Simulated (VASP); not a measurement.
# Si11N16 (a cell with a defect) (vacancy hop of Si in the basal plane) in VASP: notebook

Si11N16 (a cell with a defect) (vacancy hop of Si in the basal plane) is run at these levels: PBE; tasks: single point.

All numbers are computed with VASP 6.6.1; they aren't measurements. Logs are shortened: lines on timing, memory, paths and dates and some standing lists are left out, and cuts for length are marked.

## (1) The cell of the first run

The cell holds a defect, 27 atoms: a = 7.664 Å, b = 7.664 Å, c = 5.853 Å, α = 90.00°, β = 90.00°, γ = 120.00°.

## (2) Single point, PBE

Input file INCAR:

```
PREC = Accurate ; ENCUT = 520
EDIFF = 1E-6 ; ISMEAR = -1
SIGMA = 0.01 ; LREAL = F
LASPH = T ; NELM = 120
ALGO = Normal ; ISIF = 2
LWAVE = F ; LCHARG = F
GGA = PE ; NBANDS = 81
NELECT = 128.0 ; GGA_COMPAT = F
```

Input file KPOINTS:

```
Automatic mesh
0
Gamma
  1 1 1
```

Input file POSCAR:

```
Si11N16
1.0
    7.6639217100      0.0000000000      0.0000000000
   -3.8319608600      6.6371509000      0.0000000000
    0.0000000000      0.0000000000      5.8525451500
Si N
11 16
Direct
    0.2287547600      0.8250086412      0.3768038972
    0.3946170244      0.2284675237      0.1236139254
    0.8173559729      0.5915687191      0.1245154177
    0.1818587941      0.3922973774      0.3715386170
    0.5907716625      0.7714386934      0.3752319841
    0.7682089917      0.1817035242      0.1246978526
    0.2284544098      0.8257671427      0.8680934944
    0.8253858583      0.5937021879      0.6242127044
    0.1860469565      0.4012768763      0.8787928981
    0.5888655656      0.7677731355      0.8747528046
    0.7810818135      0.1865710723      0.6262024660
    0.3316663599      0.6609388513      0.3698576032
    0.6599678221      0.3321676321      0.1280902422
    0.9623476211      0.6791409834      0.3672951739
    0.3053751007      0.9613842619      0.1211457684
    0.6712660211      0.7105077198      0.1262036032
    0.3082799597      0.2740507244      0.3600274987
    0.0255892207      0.3452356623      0.1232612669
    0.7089325190      0.0358088718      0.3738446406
    0.3314701989      0.6662145500      0.8775503877
    0.7046881366      0.3488911089      0.6252299568
    0.9614516075      0.6807507055      0.8808628890
    0.2810845425      0.9352225364      0.6225660247
    0.6753125811      0.7137886232      0.6238907483
    0.3458207203      0.3203440222      0.8930400921
    0.0458259570      0.3191639785      0.6273089944
    0.7089317274      0.0340248625      0.8766389517
```

Potentials or basis: VASP PAW PBE potentials, release 64 (Si, N).

Started as:

```sh
cat potpaw_PBE.64/Si/POTCAR potpaw_PBE.64/N/POTCAR > POTCAR
mpirun -np 1 vasp_gam > vasp.out
```

OUTCAR:

```text
PREC = Accurate
   ENCUT = 520
   EDIFF = 1E-6
   ISMEAR = -1
   LREAL = F
   LASPH = T
   NELM = 120
   ISIF = 2
   GGA = PE
   NELECT = 128.0

 ion  position               nearest neighbor table
   1  0.229  0.825  0.377-  23 1.61  15 1.75  14 1.77  12 1.79   7 2.88   7 2.98   5 3.00   8 3.05
                             2 3.07   3 3.11
   2  0.395  0.228  0.124-  17 1.64  25 1.65  13 1.78  15 1.80   4 2.90   9 2.91   3 3.04   6 3.06
                             1 3.07   7 3.07
   3  0.817  0.592  0.125-  14 1.72  22 1.72  13 1.73  16 1.76   8 2.93   8 2.93   6 2.97   2 3.04
                            10 3.06   5 3.08   1 3.11   7 3.12
   4  0.182  0.392  0.372-  17 1.63  26 1.75  12 1.79  18 1.80   9 2.88   2 2.90   9 2.97   5 3.03
                            11 3.05   6 3.10
   5  0.591  0.771  0.375-  12 1.73  16 1.74  24 1.74  19 1.76  10 2.92  10 2.93   1 3.00   4 3.03
                             3 3.08   6 3.10   8 3.11  11 3.13
   6  0.768  0.182  0.125-  13 1.72  18 1.73  19 1.75  27 1.76  11 2.92  11 2.94   3 2.97   2 3.06
                             5 3.10   4 3.10  10 3.12   9 3.13
   7  0.228  0.826  0.868-  23 1.61  15 1.73  20 1.76  22 1.78   1 2.88   1 2.98  10 3.01   8 3.04
                             2 3.07   9 3.10   3 3.12
   8  0.825  0.594  0.624-  21 1.62  22 1.76  14 1.76  24 1.80   3 2.93   3 2.93  11 2.97   7 3.04
                             1 3.05  10 3.10   5 3.11
   9  0.186  0.401  0.879-  25 1.63  26 1.74  20 1.76  18 1.79   4 2.88   2 2.91  10 2.96   4 2.97
                            11 3.07   7 3.10   6 3.13
  10  0.589  0.768  0.875-  20 1.72  16 1.74  24 1.74  27 1.77   5 2.92   5 2.93   9 2.96   7 3.01
                             3 3.06   8 3.10   6 3.12  11 3.14
  11  0.781  0.187  0.626-  21 1.62  26 1.76  27 1.78  19 1.78   6 2.92   6 2.94   8 2.97   4 3.05
                             9 3.07   5 3.13  10 3.14
  12  0.332  0.661  0.370-   5 1.73   4 1.79   1 1.79
  13  0.660  0.332  0.128-   6 1.72   3 1.73   2 1.78
  14  0.962  0.679  0.367-   3 1.72   8 1.76   1 1.77
  15  0.305  0.961  0.121-   7 1.73   1 1.75   2 1.80
  16  0.671  0.711  0.126-   5 1.74  10 1.74   3 1.76
  17  0.308  0.274  0.360-   4 1.63   2 1.64
  18  0.026  0.345  0.123-   6 1.73   9 1.79   4 1.80
  19  0.709  0.036  0.374-   6 1.75   5 1.76  11 1.78
  20  0.331  0.666  0.878-  10 1.72   7 1.76   9 1.76
  21  0.705  0.349  0.625-  11 1.62   8 1.62
  22  0.961  0.681  0.881-   3 1.72   8 1.76   7 1.78
  23  0.281  0.935  0.623-   7 1.61   1 1.61
  24  0.675  0.714  0.624-   5 1.74  10 1.74   8 1.80
  25  0.346  0.320  0.893-   9 1.63   2 1.65
  26  0.046  0.319  0.627-   9 1.74   4 1.75  11 1.76
  27  0.709  0.034  0.877-   6 1.76  10 1.77  11 1.78

  LATTYP: Found a hexagonal cell.
 ALAT       =     7.6639217100
 C/A-ratio  =     0.7636488695

  Lattice vectors:

 A1 = (   7.6639217100,   0.0000000000,   0.0000000000)
 A2 = (  -3.8319608600,   6.6371509000,   0.0000000000)
 A3 = (   0.0000000000,   0.0000000000,   5.8525451500)

Analysis of symmetry for initial positions (statically):
=====================================================================
 Subroutine PRICEL returns:
 Original cell was already a primitive cell.

 Routine SETGRP: Setting up the symmetry group for a
 hexagonal supercell.

 Subroutine GETGRP returns: Found  1 space group operations
 (whereof  1 operations were pure point group operations)
 out of a pool of 24 trial point group operations.

The static configuration has the point symmetry C_1 .

Analysis of symmetry for dynamics (positions and initial velocities):
=====================================================================
 Subroutine PRICEL returns:
 Original cell was already a primitive cell.

 Routine SETGRP: Setting up the symmetry group for a
 hexagonal supercell.

 Subroutine GETGRP returns: Found  1 space group operations
 (whereof  1 operations were pure point group operations)
 out of a pool of 24 trial point group operations.

The dynamic configuration has the point symmetry C_1 .

 Subroutine INISYM returns: Found  1 space group operations
 (whereof  1 operations are pure point group operations),
 and found     1 'primitive' translations

----------------------------------------------------------------------------------------

                                     Primitive cell

  volume of cell :     297.6991

  direct lattice vectors                    reciprocal lattice vectors
     7.663921710  0.000000000  0.000000000     0.130481500  0.075333529  0.000000000
    -3.831960860  6.637150900  0.000000000     0.000000000  0.150667058  0.000000000
     0.000000000  0.000000000  5.852545150     0.000000000  0.000000000  0.170865833

  length of vectors
     7.663921710  7.663921718  5.852545150     0.150667058  0.150667058  0.170865833

  position of ions in fractional coordinates (direct lattice)
     0.228754760  0.825008641  0.376803897
     0.394617024  0.228467524  0.123613925
     0.817355973  0.591568719  0.124515418
     0.181858794  0.392297377  0.371538617
     0.590771663  0.771438693  0.375231984
     0.768208992  0.181703524  0.124697853
[... 19 lines left out ...]
     0.045825957  0.319163979  0.627308994
     0.708931727  0.034024862  0.876638952

  ion indices of the primitive-cell ions
   primitive index   ion index
                 1           1
                 2           2
                 3           3
                 4           4
                 5           5
                 6           6
[... 19 lines left out ...]
                26          26
                27          27

----------------------------------------------------------------------------------------

 KPOINTS: Automatic mesh

Automatic generation of k-mesh.
 Grid dimensions read from file:
 generate k-points for:    1    1    1

 Generating k-lattice:

  Cartesian coordinates                     Fractional coordinates (reciprocal lattice)
     0.130481500  0.075333529  0.000000000     1.000000000 -0.000000000  0.000000000
     0.000000000  0.150667058  0.000000000     0.000000000  1.000000000  0.000000000
     0.000000000  0.000000000  0.170865833     0.000000000  0.000000000  1.000000000

  Length of vectors
     0.150667058  0.150667058  0.170865833

  Shift w.r.t. Gamma in fractional coordinates (k-lattice)
     0.000000000  0.000000000  0.000000000

 Subroutine IBZKPT returns following result:
 ===========================================

 Found      1 irreducible k-points:

 Following reciprocal coordinates:
            Coordinates               Weight
  0.000000  0.000000  0.000000      1.000000
   k-points           NKPTS =      1   k-points in BZ     NKDIM =      1   number of bands    NBANDS=     81
   number of dos      NEDOS =    301   number of ions     NIONS =     27
   total plane-waves  NPLWV = 172800
   dimension x,y,z NGX =    60 NGY =   60 NGZ =   48
   dimension x,y,z NGXF=   120 NGYF=  120 NGZF=   96
   ions per type =              11  16
   NGX,Y,Z   is equivalent  to a cutoff of  13.02, 13.02, 13.63 a.u.
   NGXF,Y,Z  is equivalent  to a cutoff of  26.03, 26.03, 27.27 a.u.
 SYSTEM =  unknown system
   PREC   = accura    normal or accurate (medium, high low for compatibility)
   ISTART =      0    job   : 0-new  1-cont  2-samecut
   ICHARG =      2    charge: 1-file 2-atom 10-const
   ISPIN  =      1    spin polarized calculation?
   LNONCOLLINEAR =      F non collinear calculations
   LSORBIT =      F    spin-orbit coupling
   LASPH  =      T    aspherical Exc in radial PAW
   ENCUT  =  520.0 eV  38.22 Ry    6.18 a.u.  14.25 14.25 10.88*2*pi/ulx,y,z
   NELM   =    120;   NELMIN=  2; NELMDL= -5     # of ELM steps
   EDIFF  = 0.1E-05   stopping-criterion for ELM
   LREAL  =      F    real-space projection
   EDIFFG = 0.1E-04   stopping-criterion for IOM
   NSW    =      0    number of steps for IOM
   IBRION =     -1    ionic relax: 0-MD 1-quasi-New 2-CG
   NFREE  =      0    steps in history (QN), initial steepest desc. (CG)
   ISIF   =      2    stress and relaxation
   ISYM   =      2    0-nonsym 1-usesym 2-fastsym
   POTIM  = 0.5000    time-step for ionic-motion
   TEBEG  =    0.0;   TEEND  =   0.0 temperature during run
   PSTRESS=    0.0 pullay stress
   NELECT =     128.0000    total number of electrons
   NUPDOWN=      -1.0000    fix difference up-down
   EMIN   =  10.00;   EMAX   =-10.00  energy-range for DOS
   EFERMI =   0.00;   METHOD = LEGACY
   ISMEAR =    -1;   SIGMA  =   0.01  broadening in eV -4-tet -1-fermi 0-gaus
   EFERMI_NEDOS =   21; number of points for ismear=-14 and -15
   IALGO  =     38    algorithm
   IMIX   =      4    mixing-type and parameters
     AMIX     =   0.40;   BMIX     =  1.00
     AMIX_MAG =   1.60;   BMIX_MAG =  1.00
  volume/ion in A,a.u.               =      11.03        74.41
  Fermi-wavevector in a.u.,A,eV,Ry     =   1.235622  2.334987 20.772856  1.526762
  Thomas-Fermi vector in A             =   2.370264
   LORBIT       =      0    0 simple, 1 ext, 2 COOP (PROOUT), +10 PAW based schemes
   GGA     = PE    functional components
   LHFCALC =     F    Hartree Fock is set to
   AEXX    =    0.0000 exact exchange contribution
   IVDW    =     0    specifies the selected vdW correction
   LEPSILON=     F    determine dielectric tensor
   LRPA    =     F    only Hartree local field effects (RPA)
 non-spin polarized calculation
  energy-cutoff  :      520.00
  volume of cell :      297.70
 maximum number of plane-waves:      3992
 NGX is ok and might be reduce to    60
   NGX = 29   NGY = 29   NGZ = 21

 number of electron     128.0000001 magnetization

 Free energy of the ion-electron system (eV)
  ---------------------------------------------------
  ext. energy  EPLUGINS =         0.00000000
  ---------------------------------------------------
  free energy    TOTEN  =      -184.19283916 eV

  energy without entropy =     -184.19283916  energy(sigma->0) =     -184.19283916

 E-fermi :   7.1710     XC(G=0): -10.6295

 val. band max:        6.9221912879   @ k =   0.0000   0.0000   0.0000
 cond. band min:       9.6287206892   @ k =   0.0000   0.0000   0.0000
 fundamental gap:      2.7065294013
 Fermi energy:         7.1710198332

 k-point     1 :       0.0000    0.0000    0.0000
  band No.  band energies     occupation
      1     -12.4308      2.00000
      2     -11.1046      2.00000
      3     -10.8355      2.00000
      4     -10.3882      2.00000
      5     -10.0393      2.00000
      6     -10.0233      2.00000
[... 68 lines left out ...]
     75      12.5368      0.00000
     76      12.7216      0.00000
 [bands above 76 left out]

------------------------ aborting loop because EDIFF is reached ----------------------------------------

  FORCE on cell =-STRESS in cart. coord.  units (eV):
  Direction    XX          YY          ZZ          XY          YZ          ZX
  --------------------------------------------------------------------------------------
  -------------------------------------------------------------------------------------
  Total       44.4078994     37.0344913     67.4934598     -2.4701947      0.6973597      0.4034040
  in kB      238.9974617    199.3147512    363.2409053    -13.2942623      3.7530981      2.1710670
  external PRESSURE =     267.1843727 kB  Pullay stress =       0.0000000 kB

 VOLUME and BASIS-vectors are now :
 -----------------------------------------------------------------------------
  energy-cutoff  :      520.00
  volume of cell :      297.70
      direct lattice vectors                 reciprocal lattice vectors
     7.663921710  0.000000000  0.000000000     0.130481500  0.075333529  0.000000000
    -3.831960860  6.637150900  0.000000000     0.000000000  0.150667058  0.000000000
     0.000000000  0.000000000  5.852545150     0.000000000  0.000000000  0.170865833

 POSITION                                       TOTAL-FORCE (eV/Angst)
 -----------------------------------------------------------------------------------
     -1.40824      5.47571      2.20526        -0.013213     -0.009358     -0.020505
      2.14884      1.51637      0.72346         0.033545     -0.009700     -0.000215
      3.99728      3.92633      0.72873        -0.009362      0.014668      0.003506
     -0.10952      2.60374      2.17445        -0.028674      0.016354      0.012589
      1.57150      5.12016      2.19606         0.018483      0.003160     -0.003289
      5.19121      1.20599      0.72980        -0.003829     -0.007546      0.002167
[... 19 lines left out ...]
     -0.87182      2.11834      3.67135        -0.002982      0.012537      0.001860
      5.30282      0.22583      5.13057        -0.004927     -0.003701     -0.004701
 -----------------------------------------------------------------------------------
    total drift:                                0.000131      0.000017     -0.000285

  FREE ENERGIE OF THE ION-ELECTRON SYSTEM (eV)
  ---------------------------------------------------
  free  energy   TOTEN  =      -184.1928391555 eV

  energy  without entropy=     -184.1928391555  energy(sigma->0) =     -184.19283916
```

Wall time 56 s (1 thread of Intel Xeon Platinum 8259CL at 2.50GHz (Skylake/Cascade Lake), shared host); peak memory 0.38 GiB.

Results:

```
Free energy   : -184.1928 eV
Largest force : 0.039 eV/Å
```

Forces in eV/Å, atoms in the order of the input:
```
Si  -0.013 -0.009 -0.021
Si   0.034 -0.010  0.000
Si  -0.009  0.015  0.004
Si  -0.029  0.016  0.013
Si   0.018  0.003 -0.003
Si  -0.004 -0.008  0.002
Si  -0.011 -0.012  0.021
Si  -0.009  0.038 -0.001
Si  -0.030  0.016 -0.013
Si   0.013  0.008  0.004
Si   0.013 -0.028  0.000
N   -0.016 -0.006 -0.006
N   -0.018 -0.015 -0.006
N    0.007 -0.002  0.003
N    0.004  0.005 -0.001
N    0.005  0.000  0.000
N    0.013 -0.012 -0.017
N    0.013  0.007 -0.004
N   -0.003  0.002  0.006
N   -0.018 -0.006  0.006
N    0.001 -0.001  0.001
N    0.012 -0.002 -0.001
N    0.010  0.008  0.002
N    0.009 -0.011 -0.002
N    0.015 -0.005  0.017
N   -0.003  0.013  0.002
N   -0.005 -0.004 -0.005
```

Caveat: the k points lie up to 1.07 Å⁻¹ apart; the cell carries a net charge on a neutralising background, which shifts energy and pressure; the cell is charged against a uniform background, so pressure and absolute levels hang on convention.

[end of part 1 of 2]
